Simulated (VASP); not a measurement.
# WS2 in VASP: notebook, part 2 of 2

VASP 6.6.1.

## Step 3: Relaxation of the atoms, PBE+D3(BJ)

This run uses another cell than the first one.

INCAR reads:

```
ALGO = Normal
EDIFF = 1E-7
EDIFFG = -0.01
ENCUT = 450
GGA = PE
GGA_COMPAT = False
IBRION = 2
ISIF = 2
ISMEAR = 0
IVDW = 12
LASPH = True
LCHARG = False
LREAL = False
LWAVE = False
NELM = 120
NELMIN = 4
NSW = 50
PREC = Accurate
SIGMA = 0.05
```

KPOINTS reads:

```
k-points
0
Gamma
  12 12 2
```

POSCAR reads:

```
WS2
1.0
    3.1598870966      0.0000000000      0.0000000000
   -1.5799435483      2.7365424987      0.0000000000
    0.0000000000      0.0000000000     16.9398491549
W S
1 2
Direct
    0.3333333333      0.6666666667      0.0000000000
    0.6666666667      0.3333333333      0.9069649217
    0.6666666667      0.3333333333      0.0930350783
```

Potentials or basis: VASP PAW PBE potentials, release 64 (W_sv, S).

The run is started by

```
$ cat potpaw_PBE.64/W_sv/POTCAR potpaw_PBE.64/S/POTCAR > POTCAR
$ mpirun -np 1 vasp_std > vasp.out
```

OUTCAR:

```text
EDIFF = 1E-7
   EDIFFG = -0.01
   ENCUT = 450
   GGA = PE
   IBRION = 2
   ISIF = 2
   ISMEAR = 0
   IVDW = 12
   LASPH = True
   LREAL = False
   NELM = 120
   NELMIN = 4
   NSW = 50
   PREC = Accurate
 IVDW          = 12

 ion  position               nearest neighbor table
   1  0.333  0.667  0.000-   2 2.41   3 2.41   2 2.41   3 2.41   2 2.41   3 2.41
   2  0.667  0.333  0.907-   1 2.41   1 2.41   1 2.41
   3  0.667  0.333  0.093-   1 2.41   1 2.41   1 2.41

  LATTYP: Found a hexagonal cell.
 ALAT       =     3.1598870966
 C/A-ratio  =     5.3609032972

  Lattice vectors:

 A1 = (   3.1598870966,   0.0000000000,   0.0000000000)
 A2 = (  -1.5799435483,   2.7365424987,   0.0000000000)
 A3 = (   0.0000000000,   0.0000000000,  16.9398491549)

Analysis of symmetry for initial positions (statically):
=====================================================================
 Subroutine PRICEL returns:
 Original cell was already a primitive cell.

 Routine SETGRP: Setting up the symmetry group for a
 hexagonal supercell.

 Subroutine GETGRP returns: Found 12 space group operations
 (whereof 12 operations were pure point group operations)
 out of a pool of 24 trial point group operations.

The static configuration has the point symmetry D_3h.

Analysis of symmetry for dynamics (positions and initial velocities):
=====================================================================
 Subroutine PRICEL returns:
 Original cell was already a primitive cell.

 Routine SETGRP: Setting up the symmetry group for a
 hexagonal supercell.

 Subroutine GETGRP returns: Found 12 space group operations
 (whereof 12 operations were pure point group operations)
 out of a pool of 24 trial point group operations.

The dynamic configuration has the point symmetry D_3h.

 Subroutine INISYM returns: Found 12 space group operations
 (whereof 12 operations are pure point group operations),
 and found     1 'primitive' translations

----------------------------------------------------------------------------------------

                                     Primitive cell

  volume of cell :     146.4817

  direct lattice vectors                    reciprocal lattice vectors
     3.159887097  0.000000000  0.000000000     0.316467003  0.182712310  0.000000000
    -1.579943548  2.736542499  0.000000000     0.000000000  0.365424619  0.000000000
     0.000000000  0.000000000 16.939849155     0.000000000  0.000000000  0.059032403

  length of vectors
     3.159887097  3.159887097 16.939849155     0.365424619  0.365424619  0.059032403

  position of ions in fractional coordinates (direct lattice)
     0.333333333  0.666666667  0.000000000
     0.666666667  0.333333333  0.906964922
     0.666666667  0.333333333  0.093035078

  ion indices of the primitive-cell ions
   primitive index   ion index
                 1           1
                 2           2
                 3           3

----------------------------------------------------------------------------------------

 KPOINTS: k-points

Automatic generation of k-mesh.
 Grid dimensions read from file:
 generate k-points for:   12   12    2

 Generating k-lattice:

  Cartesian coordinates                     Fractional coordinates (reciprocal lattice)
     0.026372250  0.015226026  0.000000000     0.083333333  0.000000000  0.000000000
     0.000000000  0.030452052  0.000000000     0.000000000  0.083333333  0.000000000
     0.000000000  0.000000000  0.029516201     0.000000000  0.000000000  0.500000000

  Length of vectors
     0.030452052  0.030452052  0.029516201

  Shift w.r.t. Gamma in fractional coordinates (k-lattice)
     0.000000000  0.000000000  0.000000000

 Subroutine IBZKPT returns following result:
 ===========================================

 Found     38 irreducible k-points:

 Following reciprocal coordinates:
            Coordinates               Weight
  0.000000  0.000000  0.000000      1.000000
  0.083333 -0.000000  0.000000      6.000000
  0.166667 -0.000000  0.000000      6.000000
  0.250000 -0.000000  0.000000      6.000000
  0.333333 -0.000000  0.000000      6.000000
  0.416667 -0.000000  0.000000      6.000000
[... 16 lines left out ...]
  0.250000 -0.000000  0.500000      6.000000
  0.333333 -0.000000  0.500000      6.000000
 [... further k-points ...]
   k-points           NKPTS =     38   k-points in BZ     NKDIM =     38   number of bands    NBANDS=     17
   number of dos      NEDOS =    301   number of ions     NIONS =      3
   total plane-waves  NPLWV =  69120
   dimension x,y,z NGX =    24 NGY =   24 NGZ =  120
   dimension x,y,z NGXF=    48 NGYF=   48 NGZF=  240
   ions per type =               1   2
   NGX,Y,Z   is equivalent  to a cutoff of  12.63, 12.63, 11.78 a.u.
   NGXF,Y,Z  is equivalent  to a cutoff of  25.25, 25.25, 23.55 a.u.
 SYSTEM =  unknown system
   PREC   = accura    normal or accurate (medium, high low for compatibility)
   ISTART =      0    job   : 0-new  1-cont  2-samecut
   ICHARG =      2    charge: 1-file 2-atom 10-const
   ISPIN  =      1    spin polarized calculation?
   LNONCOLLINEAR =      F non collinear calculations
   LSORBIT =      F    spin-orbit coupling
   LASPH  =      T    aspherical Exc in radial PAW
   ENCUT  =  450.0 eV  33.07 Ry    5.75 a.u.   5.47  5.47 29.30*2*pi/ulx,y,z
   NELM   =    120;   NELMIN=  4; NELMDL= -5     # of ELM steps
   EDIFF  = 0.1E-06   stopping-criterion for ELM
   LREAL  =      F    real-space projection
   EDIFFG = -.1E-01   stopping-criterion for IOM
   NSW    =     50    number of steps for IOM
   IBRION =      2    ionic relax: 0-MD 1-quasi-New 2-CG
   NFREE  =      1    steps in history (QN), initial steepest desc. (CG)
   ISIF   =      2    stress and relaxation
   ISYM   =      2    0-nonsym 1-usesym 2-fastsym
   POTIM  = 0.5000    time-step for ionic-motion
   TEBEG  =    0.0;   TEEND  =   0.0 temperature during run
   PSTRESS=    0.0 pullay stress
   NELECT =      26.0000    total number of electrons
   NUPDOWN=      -1.0000    fix difference up-down
   EMIN   =  10.00;   EMAX   =-10.00  energy-range for DOS
   EFERMI =   0.00;   METHOD = LEGACY
   ISMEAR =     0;   SIGMA  =   0.05  broadening in eV -4-tet -1-fermi 0-gaus
   EFERMI_NEDOS =   21; number of points for ismear=-14 and -15
   IALGO  =     38    algorithm
   IMIX   =      4    mixing-type and parameters
     AMIX     =   0.40;   BMIX     =  1.00
     AMIX_MAG =   1.60;   BMIX_MAG =  1.00
  volume/ion in A,a.u.               =      48.83       329.50
  Fermi-wavevector in a.u.,A,eV,Ry     =   0.920036  1.738616 11.516874  0.846466
  Thomas-Fermi vector in A             =   2.045297
   LORBIT       =      0    0 simple, 1 ext, 2 COOP (PROOUT), +10 PAW based schemes
   GGA     = PE    functional components
   LHFCALC =     F    Hartree Fock is set to
   AEXX    =    0.0000 exact exchange contribution
   IVDW    =    12    specifies the selected vdW correction
   LEPSILON=     F    determine dielectric tensor
   LRPA    =     F    only Hartree local field effects (RPA)
 conjugate gradient relaxation of ions
 non-spin polarized calculation
 Gauss-broadening in eV      SIGMA  =   0.05
  energy-cutoff  :      450.00
  volume of cell :      146.48
 maximum number of plane-waves:      3233
 NGX is ok and might be reduce to    24
   NGX = 11   NGY = 11   NGZ = 59

 number of electron      25.9999991 magnetization

 Free energy of the ion-electron system (eV)
  ---------------------------------------------------
  ext. energy  EPLUGINS =         0.00000000
  ---------------------------------------------------
  free energy    TOTEN  =       -23.66611050 eV

  energy without entropy =      -23.66611050  energy(sigma->0) =      -23.66611050

 E-fermi :  -0.7525     XC(G=0):  -4.5864

 val. band max:       -1.1112037635   @ k =   0.3333   0.3333   0.0000
 cond. band min:       0.8104454636   @ k =   0.3333   0.3333   0.5000
 fundamental gap:      1.9216492271
 Fermi energy:        -0.7524947676

 k-point     1 :       0.0000    0.0000    0.0000
  band No.  band energies     occupation
      1     -75.1196      2.00000
      2     -39.3702      2.00000
      3     -39.1970      2.00000
      4     -39.1970      2.00000
      5     -15.9329      2.00000
      6     -14.3090      2.00000
[... 457 lines left out ...]
      4     -39.2602      2.00000
      5     -14.4179      2.00000
      6     -13.7508      2.00000
[... 9 lines left out ...]
     16       2.5656      0.00000
     17       3.3951      0.00000

 [... further k-points ...]

------------------------ aborting loop because EDIFF is reached ----------------------------------------

 Edisp (eV)   -0.93215

 E8    (eV) :    -0.4184

  FORCE on cell =-STRESS in cart. coord.  units (eV):
  Direction    XX          YY          ZZ          XY          YZ          ZX
  --------------------------------------------------------------------------------------
  -------------------------------------------------------------------------------------
  Total      -0.03113    -0.03113    -0.03662     0.00000     0.00000    -0.00000
  in kB      -0.34049    -0.34049    -0.40049     0.00000     0.00000    -0.00000
  external pressure =       -0.36 kB  Pullay stress =        0.00 kB

 VOLUME and BASIS-vectors are now :
 -----------------------------------------------------------------------------
  energy-cutoff  :      450.00
  volume of cell :      146.48
      direct lattice vectors                 reciprocal lattice vectors
     3.159887097  0.000000000  0.000000000     0.316467003  0.182712310  0.000000000
    -1.579943548  2.736542499  0.000000000     0.000000000  0.365424619  0.000000000
     0.000000000  0.000000000 16.939849155     0.000000000  0.000000000  0.059032403

 POSITION                                       TOTAL-FORCE (eV/Angst)
 -----------------------------------------------------------------------------------
     -0.00000      1.82436      0.00000         0.000000     -0.000000      0.000000
      1.57994      0.91218     15.36385        -0.000000     -0.000000     -0.001516
      1.57994      0.91218      1.57600        -0.000000      0.000000      0.001516
 -----------------------------------------------------------------------------------
    total drift:                               -0.000000      0.000000      0.000000

  FREE ENERGIE OF THE ION-ELECTRON SYSTEM (eV)
  ---------------------------------------------------
  free  energy   TOTEN  =       -24.5982618006 eV

  energy  without entropy=      -24.5982618006  energy(sigma->0) =      -24.59826180

 reached required accuracy - stopping structural energy minimisation
```

OSZICAR:

```text
N       E                     dE             d eps       ncg     rms          rms(c)
DAV:   1     0.171377714531E+03    0.17138E+03   -0.13373E+04  1596   0.115E+03
DAV:   2    -0.126287495553E+02   -0.18401E+03   -0.18082E+03  1676   0.275E+02
DAV:   3    -0.248490927013E+02   -0.12220E+02   -0.12190E+02  1836   0.718E+01
[... 13 lines left out ...]
DAV:  17    -0.236660582167E+02   -0.39144E-04   -0.25603E-06  1507   0.807E-03    0.590E-03
DAV:  18    -0.236660971249E+02   -0.38908E-04   -0.30307E-06  1435   0.526E-03    0.405E-03
DAV:  19    -0.236661055047E+02   -0.83798E-05   -0.65768E-07  1459   0.294E-03    0.170E-03
DAV:  20    -0.236661095314E+02   -0.40267E-05   -0.28529E-07  1300   0.147E-03    0.154E-03
DAV:  21    -0.236661104135E+02   -0.88206E-06   -0.46458E-08  1197   0.723E-04    0.106E-03
DAV:  22    -0.236661105042E+02   -0.90703E-07   -0.35718E-09   764   0.330E-04
   1 F= -.24598262E+02 E0= -.24598262E+02  d E =-.245983E+02
```

CONTCAR:

```text
WS2
   1.00000000000000
     3.1598870965999999    0.0000000000000000    0.0000000000000000
    -1.5799435482999999    2.7365424987000000    0.0000000000000000
     0.0000000000000000    0.0000000000000000   16.9398491548999992
  W               S
     1     2
Direct
     0.3333333332999970    0.6666666667000030    0.0000000000000000
     0.6666666667000030    0.3333333332999970    0.9069649217000020
     0.6666666667000030    0.3333333332999970    0.0930350782999980

  0.00000000E+00  0.00000000E+00  0.00000000E+00
  0.00000000E+00  0.00000000E+00  0.00000000E+00
  0.00000000E+00  0.00000000E+00  0.00000000E+00
```

Wall time 3.3 min (1 thread of Intel Xeon 8259CL, shared host); peak memory 0.29 GiB.

What came out:

| Property | Result |
| --- | --- |
| Free energy | -24.5983 eV |
| Band gap on the k mesh | 1.92 eV |
| Dispersion energy per atom | -0.311 eV |

Final structure:
```xyz
3
Lattice="3.1599 0.0000 0.0000 -1.5799 2.7365 0.0000 0.0000 0.0000 16.9398" Properties=species:S:1:pos:R:3 pbc="T T T"
W     0.0000    1.8244    0.0000
S     1.5799    0.9122   15.3638
S     1.5799    0.9122    1.5760
```

Levels at points of the mesh, in eV from the valence-band top:
```
           k point  band 10  band 11  band 12  band 13  band 14  band 15  band 16  band 17
(0.00, 0.00, 0.00)    -2.21    -1.57    -1.57    -0.14     2.93     2.93     3.07     3.07
(0.50, 0.00, 0.00)    -3.40    -2.22    -1.22    -0.96     2.95     3.37     4.06     4.75
(0.00, 0.00, 0.50)    -2.21    -1.57    -1.57    -0.14     2.93     2.93     3.07     3.07
(0.50, 0.00, 0.50)    -3.40    -2.22    -1.22    -0.96     2.95     3.37     4.06     4.75
```

Caveat: there is no dipole correction, which matters where the two faces differ; spin-orbit coupling is left out, which moves the levels of the heavy elements.
